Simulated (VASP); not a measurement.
Set up this calculation in VASP 6.6.1, as the native input.

```yaml
Task: single point
Functional: PBE
Dispersion: D3(BJ)
Potentials_or_basis: VASP PAW PBE potentials, release 64 (Hg, Te)
Cutoff: 520 eV
k_mesh: 12 × 12 × 4
Occupations: gaussian, width 0.02 eV
Spin: no spin polarisation
Dipole_correction: no
Further_INCAR_settings: ALGO = Normal; EDIFF = 1e-07; NBANDS = 36
```

The structure of HgTe lies in POSCAR:

```
HgTe
1.0
    4.3428702866      0.0000000000      0.0000000000
   -2.1714351433      3.7610359935      0.0000000000
    0.0000000000      0.0000000000     10.6217095656
Hg Te
3 3
Direct
    0.6541841429      0.6541841429      0.0000000000
    0.3458158571      0.0000000000      0.6666666667
    0.0000000000      0.3458158571      0.3333333333
    0.5577165979      0.5577165979      0.5000000000
    0.4422834021      0.0000000000      0.1666666667
    0.0000000000      0.4422834021      0.8333333333
```

This cell differs from its parent crystal: biaxial strain in the a-b plane: -4.0 %, then relaxed in part.

One way to write it, as run:

INCAR

```
  PREC = Accurate
  ENCUT = 520
  EDIFF = 1E-7
  ISMEAR = 0
  SIGMA = 0.02
  LREAL = F
  LASPH = T
  NELM = 100
  ALGO = Normal
  ISIF = 2
  LWAVE = F
  LCHARG = T
  GGA = PE
  IVDW = 12
  LELF = T
  LVHAR = T
  NBANDS = 36
```

KPOINTS

```
Automatic mesh
0
Gamma
  12 12 4
```

Potentials or basis: VASP PAW PBE potentials, release 64 (Hg, Te).

Launch:

```sh
$ cat potpaw_PBE.64/Hg/POTCAR potpaw_PBE.64/Te/POTCAR > POTCAR
$ mpirun -np 1 vasp_std > vasp.out
```

Results of the run:

```yaml
Pressure: 1.4 GPa
Largest_force: 0.023 eV/Å
Dispersion_energy_per_atom: -0.433 eV
```

Caveat: the cell differs from its parent crystal (biaxial strain in the a-b plane: -4.0 %, then relaxed in part); pairwise dispersion overbinds metals, which lowers pressure and volume.

Wall time 4.6 min on 1 thread of AMD EPYC 9R45 96-Core Processor (Zen 5) (shared host), peak memory 0.48 GiB.
